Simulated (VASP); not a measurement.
# CdS (P6_3mc) in VASP: notebook

Runs on CdS. Level: PBE. Tasks: single point, relaxation of shape and atoms at fixed volume.

All numbers are computed with VASP 6.6.1; they aren't measurements. Logs are shortened: lines on timing, memory, paths and dates and some standing lists are left out, and cuts for length are marked.

## 1. The cell of the first run

Symmetry: P6_3mc, No. 186, hexagonal system. The conventional cell has a = 4.147 Å, b = 4.147 Å, c = 6.748 Å, α = 90.00°, β = 90.00°, γ = 120.00°. Cd (site symmetry 3m) has 4 S at 2.54 Å within 3.3 Å. Within 3.3 Å of S (site symmetry 3m) lie 4 Cd at 2.54 Å.

## 2. Single point, PBE

INCAR

```
PREC = Accurate
ENCUT = 500
EDIFF = 1E-6
ISMEAR = 0
SIGMA = 0.01
LREAL = F
LASPH = T
NELM = 120
ALGO = Normal
ISIF = 2
LWAVE = F
LCHARG = F
GGA = PE
NBANDS = 26
GGA_COMPAT = F
```

KPOINTS

```
regular mesh
0
Gamma
  6 6 4
```

POSCAR

```
CdS
1.0
    4.1465566820      0.0000000000      0.0000000000
   -2.0732783410      3.5910234248      0.0000000000
    0.0000000000      0.0000000000      6.7481927122
Cd S
2 2
Direct
    0.3333333333      0.6666666667     -0.0007274265
    0.6666666667      0.3333333333      0.4992725735
    0.3333333333      0.6666666667      0.3757274265
    0.6666666667      0.3333333333      0.8757274265
```

Potentials or basis: VASP PAW PBE potentials, release 64 (Cd, S).

Run with:

```console
$ cat potpaw_PBE.64/Cd/POTCAR potpaw_PBE.64/S/POTCAR > POTCAR
$ mpirun -np 1 vasp_std > vasp.out
```

OUTCAR:

```text
PREC = Accurate
   ENCUT = 500
   EDIFF = 1E-6
   ISMEAR = 0
   LREAL = F
   LASPH = T
   NELM = 120
   ISIF = 2
   GGA = PE

 ion  position               nearest neighbor table
   1  0.333  0.667  0.999-   4 2.54   4 2.54   4 2.54   3 2.54
   2  0.667  0.333  0.499-   3 2.54   3 2.54   3 2.54   4 2.54
   3  0.333  0.667  0.376-   2 2.54   2 2.54   2 2.54   1 2.54
   4  0.667  0.333  0.876-   1 2.54   1 2.54   1 2.54   2 2.54

  LATTYP: Found a hexagonal cell.
 ALAT       =     4.1465566820
 C/A-ratio  =     1.6274208288

  Lattice vectors:

 A1 = (   4.1465566820,   0.0000000000,   0.0000000000)
 A2 = (  -2.0732783410,   3.5910234248,   0.0000000000)
 A3 = (   0.0000000000,   0.0000000000,   6.7481927122)

Analysis of symmetry for initial positions (statically):
=====================================================================
 Subroutine PRICEL returns:
 Original cell was already a primitive cell.

 Routine SETGRP: Setting up the symmetry group for a
 hexagonal supercell.

 Subroutine GETGRP returns: Found 12 space group operations
 (whereof  6 operations were pure point group operations)
 out of a pool of 24 trial point group operations.

The static configuration has the point symmetry C_3v.
 The point group associated with its full space group is C_6v.

Analysis of symmetry for dynamics (positions and initial velocities):
=====================================================================
 Subroutine PRICEL returns:
 Original cell was already a primitive cell.

 Routine SETGRP: Setting up the symmetry group for a
 hexagonal supercell.

 Subroutine GETGRP returns: Found 12 space group operations
 (whereof  6 operations were pure point group operations)
 out of a pool of 24 trial point group operations.

The dynamic configuration has the point symmetry C_3v.
 The point group associated with its full space group is C_6v.

 Subroutine INISYM returns: Found 12 space group operations
 (whereof  6 operations are pure point group operations),
 and found     1 'primitive' translations

----------------------------------------------------------------------------------------

                                     Primitive cell

  volume of cell :     100.4832

  direct lattice vectors                    reciprocal lattice vectors
     4.146556682  0.000000000  0.000000000     0.241163953  0.139236073  0.000000000
    -2.073278341  3.591023425  0.000000000     0.000000000  0.278472146  0.000000000
     0.000000000  0.000000000  6.748192712     0.000000000  0.000000000  0.148187825

  length of vectors
     4.146556682  4.146556682  6.748192712     0.278472146  0.278472146  0.148187825

  position of ions in fractional coordinates (direct lattice)
     0.333333333  0.666666667  0.999272574
     0.666666667  0.333333333  0.499272574
     0.333333333  0.666666667  0.375727426
     0.666666667  0.333333333  0.875727426

  ion indices of the primitive-cell ions
   primitive index   ion index
                 1           1
                 2           2
                 3           3
                 4           4

----------------------------------------------------------------------------------------

 KPOINTS: regular mesh

Automatic generation of k-mesh.
 Grid dimensions read from file:
 generate k-points for:    6    6    4

 Generating k-lattice:

  Cartesian coordinates                     Fractional coordinates (reciprocal lattice)
     0.040193992  0.023206012  0.000000000     0.166666667  0.000000000  0.000000000
     0.000000000  0.046412024  0.000000000     0.000000000  0.166666667  0.000000000
     0.000000000  0.000000000  0.037046956     0.000000000  0.000000000  0.250000000

  Length of vectors
     0.046412024  0.046412024  0.037046956

  Shift w.r.t. Gamma in fractional coordinates (k-lattice)
     0.000000000  0.000000000  0.000000000

 Subroutine IBZKPT returns following result:
 ===========================================

 Found     21 irreducible k-points:

 Following reciprocal coordinates:
            Coordinates               Weight
  0.000000  0.000000  0.000000      1.000000
  0.166667  0.000000  0.000000      6.000000
  0.333333 -0.000000  0.000000      6.000000
  0.500000  0.000000  0.000000      3.000000
  0.166667  0.166667  0.000000      6.000000
  0.333333  0.166667  0.000000     12.000000
[... 13 lines left out ...]
  0.333333  0.166667  0.500000     12.000000
  0.333333  0.333333  0.500000      2.000000
   k-points           NKPTS =     21   k-points in BZ     NKDIM =     21   number of bands    NBANDS=     26
   number of dos      NEDOS =    301   number of ions     NIONS =      4
   total plane-waves  NPLWV =  45000
   dimension x,y,z NGX =    30 NGY =   30 NGZ =   50
   dimension x,y,z NGXF=    60 NGYF=   60 NGZF=  100
   ions per type =               2   2
   NGX,Y,Z   is equivalent  to a cutoff of  12.03, 12.03, 12.32 a.u.
   NGXF,Y,Z  is equivalent  to a cutoff of  24.06, 24.06, 24.64 a.u.
 SYSTEM =  unknown system
   PREC   = accura    normal or accurate (medium, high low for compatibility)
   ISTART =      0    job   : 0-new  1-cont  2-samecut
   ICHARG =      2    charge: 1-file 2-atom 10-const
   ISPIN  =      1    spin polarized calculation?
   LNONCOLLINEAR =      F non collinear calculations
   LSORBIT =      F    spin-orbit coupling
   LASPH  =      T    aspherical Exc in radial PAW
   ENCUT  =  500.0 eV  36.75 Ry    6.06 a.u.   7.56  7.56 12.30*2*pi/ulx,y,z
   NELM   =    120;   NELMIN=  2; NELMDL= -5     # of ELM steps
   EDIFF  = 0.1E-05   stopping-criterion for ELM
   LREAL  =      F    real-space projection
   EDIFFG = 0.1E-04   stopping-criterion for IOM
   NSW    =      0    number of steps for IOM
   IBRION =     -1    ionic relax: 0-MD 1-quasi-New 2-CG
   NFREE  =      0    steps in history (QN), initial steepest desc. (CG)
   ISIF   =      2    stress and relaxation
   ISYM   =      2    0-nonsym 1-usesym 2-fastsym
   POTIM  = 0.5000    time-step for ionic-motion
   TEBEG  =    0.0;   TEEND  =   0.0 temperature during run
   PSTRESS=    0.0 pullay stress
   NELECT =      36.0000    total number of electrons
   NUPDOWN=      -1.0000    fix difference up-down
   EMIN   =  10.00;   EMAX   =-10.00  energy-range for DOS
   EFERMI =   0.00;   METHOD = LEGACY
   ISMEAR =     0;   SIGMA  =   0.01  broadening in eV -4-tet -1-fermi 0-gaus
   EFERMI_NEDOS =   21; number of points for ismear=-14 and -15
   IALGO  =     38    algorithm
   IMIX   =      4    mixing-type and parameters
     AMIX     =   0.40;   BMIX     =  1.00
     AMIX_MAG =   1.60;   BMIX_MAG =  1.00
  volume/ion in A,a.u.               =      25.12       169.52
  Fermi-wavevector in a.u.,A,eV,Ry     =   1.162727  2.197236 18.394191  1.351935
  Thomas-Fermi vector in A             =   2.299285
   LORBIT       =      0    0 simple, 1 ext, 2 COOP (PROOUT), +10 PAW based schemes
   GGA     = PE    functional components
   LHFCALC =     F    Hartree Fock is set to
   AEXX    =    0.0000 exact exchange contribution
   IVDW    =     0    specifies the selected vdW correction
   LEPSILON=     F    determine dielectric tensor
   LRPA    =     F    only Hartree local field effects (RPA)
 non-spin polarized calculation
 Gauss-broadening in eV      SIGMA  =   0.01
  energy-cutoff  :      500.00
  volume of cell :      100.48
 maximum number of plane-waves:      2568
   NGX = 15   NGY = 15   NGZ = 25

 number of electron      35.9999974 magnetization

 Free energy of the ion-electron system (eV)
  ---------------------------------------------------
  ext. energy  EPLUGINS =         0.00000000
  ---------------------------------------------------
  free energy    TOTEN  =       -12.26645491 eV

  energy without entropy =      -12.26645491  energy(sigma->0) =      -12.26645491

 E-fermi :   1.2950     XC(G=0):  -9.0848

 val. band max:        1.2072624009   @ k =   0.0000   0.0000   0.0000
 cond. band min:       2.4050712731   @ k =   0.0000   0.0000   0.0000
 fundamental gap:      1.1978088723
 Fermi energy:         1.2950078849

 k-point     1 :       0.0000    0.0000    0.0000
  band No.  band energies     occupation
      1     -11.0901      2.00000
      2     -10.6697      2.00000
      3      -6.4576      2.00000
      4      -6.4506      2.00000
      5      -6.4506      2.00000
      6      -6.3685      2.00000
[... 18 lines left out ...]
     25       8.7887      0.00000
     26       8.8882      0.00000

 k-point     2 :       0.1667    0.0000    0.0000
  band No.  band energies     occupation
      1     -10.9975      2.00000
      2     -10.6299      2.00000
      3      -6.4270      2.00000
      4      -6.4139      2.00000
      5      -6.3788      2.00000
      6      -6.3214      2.00000
[... 18 lines left out ...]
     25       8.7374      0.00000
     26       9.3606      0.00000

 k-point     3 :       0.3333   -0.0000    0.0000
  band No.  band energies     occupation
      1     -10.7975      2.00000
      2     -10.5633      2.00000
      3      -6.3743      2.00000
      4      -6.3579      2.00000
      5      -6.2366      2.00000
      6      -6.2098      2.00000
[... 18 lines left out ...]
     25       9.5368      0.00000
     26      10.0228      0.00000

 k-point     4 :       0.5000    0.0000    0.0000
  band No.  band energies     occupation
      1     -10.6794      2.00000
      2     -10.5479      2.00000
      3      -6.3590      2.00000
      4      -6.3408      2.00000
      5      -6.1598      2.00000
      6      -6.1582      2.00000
[... 18 lines left out ...]
     25       9.5790      0.00000
     26      11.3365      0.00000

 k-point     5 :       0.1667    0.1667    0.0000
  band No.  band energies     occupation
      1     -10.8504      2.00000
      2     -10.5776      2.00000
      3      -6.3808      2.00000
      4      -6.3703      2.00000
      5      -6.2609      2.00000
      6      -6.2596      2.00000
[... 18 lines left out ...]
     25       9.3184      0.00000
     26       9.8296      0.00000

 k-point     6 :       0.3333    0.1667    0.0000
  band No.  band energies     occupation
      1     -10.6809      2.00000
      2     -10.5484      2.00000
      3      -6.3716      2.00000
      4      -6.3128      2.00000
      5      -6.1824      2.00000
      6      -6.1694      2.00000
[... 340 lines left out ...]
 k-point    18 :       0.5000    0.0000    0.5000
  band No.  band energies     occupation
      1     -10.6035      2.00000
      2     -10.6035      2.00000
      3      -6.3273      2.00000
      4      -6.3273      2.00000
      5      -6.2461      2.00000
      6      -6.2461      2.00000
[... 18 lines left out ...]
     25       9.6184      0.00000
     26       9.6184      0.00000

 k-point    19 :       0.1667    0.1667    0.5000
  band No.  band energies     occupation
      1     -10.7057      2.00000
      2     -10.7057      2.00000
      3      -6.3292      2.00000
      4      -6.3292      2.00000
      5      -6.3029      2.00000
      6      -6.3029      2.00000
[... 18 lines left out ...]
     25       9.2062      0.00000
     26       9.2062      0.00000

 k-point    20 :       0.3333    0.1667    0.5000
  band No.  band energies     occupation
      1     -10.6045      2.00000
      2     -10.6045      2.00000
      3      -6.3022      2.00000
      4      -6.3022      2.00000
      5      -6.2552      2.00000
      6      -6.2552      2.00000
[... 18 lines left out ...]
     25       9.6758      0.00000
     26       9.6758      0.00000

 k-point    21 :       0.3333    0.3333    0.5000
  band No.  band energies     occupation
      1     -10.5719      2.00000
      2     -10.5719      2.00000
      3      -6.2713      2.00000
      4      -6.2713      2.00000
      5      -6.2554      2.00000
      6      -6.2554      2.00000
[... 18 lines left out ...]
     25      10.5450      0.00000
     26      10.5450      0.00000

------------------------ aborting loop because EDIFF is reached ----------------------------------------

  FORCE on cell =-STRESS in cart. coord.  units (eV):
  Direction    XX          YY          ZZ          XY          YZ          ZX
  --------------------------------------------------------------------------------------
  -------------------------------------------------------------------------------------
  Total        1.5051122      1.5051122      1.5055724      0.0000000      0.0000000      0.0000000
  in kB       23.9986129     23.9986129     24.0059500      0.0000000      0.0000000      0.0000000
  external PRESSURE =      24.0010586 kB  Pullay stress =       0.0000000 kB

 VOLUME and BASIS-vectors are now :
 -----------------------------------------------------------------------------
  energy-cutoff  :      500.00
  volume of cell :      100.48
      direct lattice vectors                 reciprocal lattice vectors
     4.146556682  0.000000000  0.000000000     0.241163953  0.139236073  0.000000000
    -2.073278341  3.591023425  0.000000000     0.000000000  0.278472146  0.000000000
     0.000000000  0.000000000  6.748192712     0.000000000  0.000000000  0.148187825

 POSITION                                       TOTAL-FORCE (eV/Angst)
 -----------------------------------------------------------------------------------
     -0.00000      2.39402      6.74328        -0.000000     -0.000000      0.000414
      2.07328      1.19701      3.36919         0.000000      0.000000      0.000414
     -0.00000      2.39402      2.53548        -0.000000      0.000000     -0.000414
      2.07328      1.19701      5.90958         0.000000     -0.000000     -0.000414
 -----------------------------------------------------------------------------------
    total drift:                               -0.000000     -0.000000     -0.001498

  FREE ENERGIE OF THE ION-ELECTRON SYSTEM (eV)
  ---------------------------------------------------
  free  energy   TOTEN  =       -12.2664549109 eV

  energy  without entropy=      -12.2664549109  energy(sigma->0) =      -12.26645491
```

Wall time 67 s (1 thread of Intel Xeon (Emerald Rapids), shared host); peak memory 0.21 GiB.

What came out:

```yaml
Free_energy: -12.2665 eV
Pressure: 2.4 GPa
Band_gap_on_the_k_mesh: 1.20 eV
```

Expect the measured gap to be larger: semilocal functionals such as PBE lack the derivative discontinuity.

## 3. Relaxation of shape and atoms at fixed volume, PBE

INCAR

```
  PREC = Accurate
  ENCUT = 500
  EDIFF = 1E-7
  ISMEAR = 0
  SIGMA = 0.01
  LREAL = False
  LASPH = True
  NELM = 120
  ALGO = Normal
  ISIF = 4
  LWAVE = False
  LCHARG = False
  GGA = PE
  IBRION = 2
  NSW = 80
  EDIFFG = -0.05
  GGA_COMPAT = False
  NELMIN = 4
```

KPOINTS

```
Automatic mesh
0
Gamma
  6 6 4
```

POSCAR

```
CdS
1.0
    4.1500000000      0.0000000000      0.0000000000
   -2.0750000000      3.5940050000      0.0000000000
    0.0000000000      0.0000000000      6.7370000000
Cd S
2 2
Direct
    0.3333333333      0.6666666667      0.0000000000
    0.6666666667      0.3333333333      0.5000000000
    0.3333333333      0.6666666667      0.3750000000
    0.6666666667      0.3333333333      0.8750000000
```

Potentials or basis: VASP PAW PBE potentials, release 64 (Cd, S).

Run with:

```console
$ cat potpaw_PBE.64/Cd/POTCAR potpaw_PBE.64/S/POTCAR > POTCAR
$ mpirun -np 1 vasp_std > vasp.out
```

Run time: 2 min. Hardware: 1 thread of Intel Xeon (Emerald Rapids), shared host; peak memory 0.22 GiB.

Results (log left out):

```
Free energy                  : -12.2664 eV
Energy gained by relaxing    : 0.2 meV/atom
Ionic steps                  : 2
Pressure after relaxing      : 2.4 GPa
Largest force after relaxing : 0.004 eV/Å
Band gap on the k mesh       : 1.19 eV
```

Forces in eV/Å, atoms in the order of the input:
```
Cd   0.000  0.000  0.004
Cd   0.000  0.000  0.004
S    0.000  0.000 -0.004
S    0.000  0.000 -0.004
```

Stress tensor (GPa, compression positive):
```
2.45 0.00 0.00
0.00 2.45 0.00
0.00 0.00 2.32
```

The path:
| step | energy change (eV) | largest force (eV/Å) | pressure (GPa) | volume (Å³) |
| --- | --- | --- | --- | --- |
| 1 | 0.0000 | 0.0686 | 2.42 | 100.48 |
| 2 | -0.0009 | 0.0038 | 2.41 | 100.48 |

Final structure:
```cif
data_structure
_symmetry_space_group_name_H-M 'P 1'
_symmetry_Int_Tables_number 1
_cell_length_a 4.1432
_cell_length_b 4.1432
_cell_length_c 6.7590
_cell_angle_alpha 90.000
_cell_angle_beta 90.000
_cell_angle_gamma 120.000
_cell_volume 100.48
loop_
_atom_site_label
_atom_site_type_symbol
_atom_site_fract_x
_atom_site_fract_y
_atom_site_fract_z
_atom_site_occupancy
Cd1 Cd 0.33333 0.66667 0.99951 1
Cd2 Cd 0.66667 0.33333 0.49951 1
S1 S 0.33333 0.66667 0.37549 1
S2 S 0.66667 0.33333 0.87549 1
```

Levels at points of the mesh, in eV from the valence-band top:
| k point | band 16 | band 17 | band 18 | band 19 | band 20 | band 21 |
| --- | --- | --- | --- | --- | --- | --- |
| (0.00, 0.00, 0.00) | -0.05 | 0.00 | 0.00 | 1.19 | 2.80 | 6.49 |
| (0.50, 0.00, 0.00) | -1.84 | -1.28 | -0.74 | 3.70 | 3.89 | 5.10 |
| (0.00, 0.00, 0.50) | -0.38 | -0.38 | -0.38 | 2.84 | 2.84 | 6.17 |
| (0.50, 0.00, 0.50) | -1.32 | -1.32 | -1.32 | 3.47 | 3.47 | 5.37 |
